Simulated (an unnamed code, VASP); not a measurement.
**PbS: VASP beside the unnamed code**

Contents of POSCAR:

```
PbS
1.0
    0.0000000000      2.9705684010      2.9705684010
    2.9705684010      0.0000000000      2.9705684010
    2.9705684010      2.9705684010      0.0000000000
Pb S
1 1
Direct
    0.0000000000      0.0000000000      0.0000000000
    0.5000000000      0.5000000000      0.5000000000
```

Contents of INCAR.step1:

```
  PREC = Accurate
  ENCUT = 520
  ISMEAR = 0
  SIGMA = 0.01
  LREAL = False
  LASPH = True
  NELM = 80
  NBANDS = 17
  GGA = PE
  ALGO = Normal
  EDIFF = 1E-4
  LWAVE = True
  LCHARG = False
```

Contents of INCAR.step2:

```
  PREC = Accurate
  ENCUT = 520
  EDIFF = 1E-7
  ISMEAR = 0
  SIGMA = 0.01
  LREAL = False
  LASPH = True
  NELM = 80
  ALGO = Normal
  ISIF = 2
  LWAVE = False
  LCHARG = False
  METAGGA = R2SCAN
  LMIXTAU = True
  NBANDS = 17
  ISTART = 1
```

Contents of KPOINTS:

```
Automatic mesh
0
Gamma
  8 8 8
```

Input for the unnamed code:

```yaml
crystal:
  lattice:
    - [0.0, 2.970568401, 2.970568401]
    - [2.970568401, 0.0, 2.970568401]
    - [2.970568401, 2.970568401, 0.0]
  atoms:
    - { symbol: Pb, position: [0.0, 0.0, 0.0] }
    - { symbol: S, position: [0.5, 0.5, 0.5] }
kpoints:
  mp_grid: { grid: [8, 8, 8] }
  band_path:
    path:
      - [0.0, 0.0, 0.0]
      - [0.5, 0.0, 0.5]
      - [0.625, 0.25, 0.625]
      - [0.375, 0.375, 0.75]
      - [0.5, 0.5, 0.5]
      - [0.5, 0.25, 0.75]
    npoints: 1
hamiltonian:
  xc: r2scan
scf:
  occupations: { method: fixed }
  n_extra_bands: 4
output:
  forces: true
  stress: true
  eigenvalues: true
  write_density: true
  write_potential: true
  elf: true
  volumetric_format: npy
```

Alike in both runs: task single point; functional r2SCAN; k mesh 8 × 8 × 8; no spin polarisation.

|  | VASP | unnamed code |
| --- | --- | --- |
| version | VASP 6.6.1 | unnamed code |
| potentials or method | VASP PAW PBE potentials, release 64 (Pb_d, S) | plane waves, PAW |
| plane-wave cutoff (eV) | 520 | 500 |
| occupations | gaussian, width 0.01 eV | fixed |
| valence electrons in the cell | 20 | 20 |

|  | VASP | unnamed code | unnamed code less VASP |
| --- | --- | --- | --- |
| gap on the k mesh at the Fermi level (eV) | 0.64 | 0.63 | -0.010 |
| pressure (GPa) | 1.0 | 1.0 | +0.02 |

VASP's potentials were made for PBE, not for r2SCAN.

Spin-orbit coupling is off throughout.

Cost of the runs:

- unnamed code: 5.1 s of wall time on 2 threads (processor not recorded), started by `dft run input.yaml --threads 2 --pin off --max-ram 2211MiB --backend cpu --events-out ev --progress --plain --runs-dir out`.

Each run was timed once on a host shared with other jobs, which can slow it. A run may also have computed things that aren't shown. The unnamed code was a development build. These times show the scale of the cost.
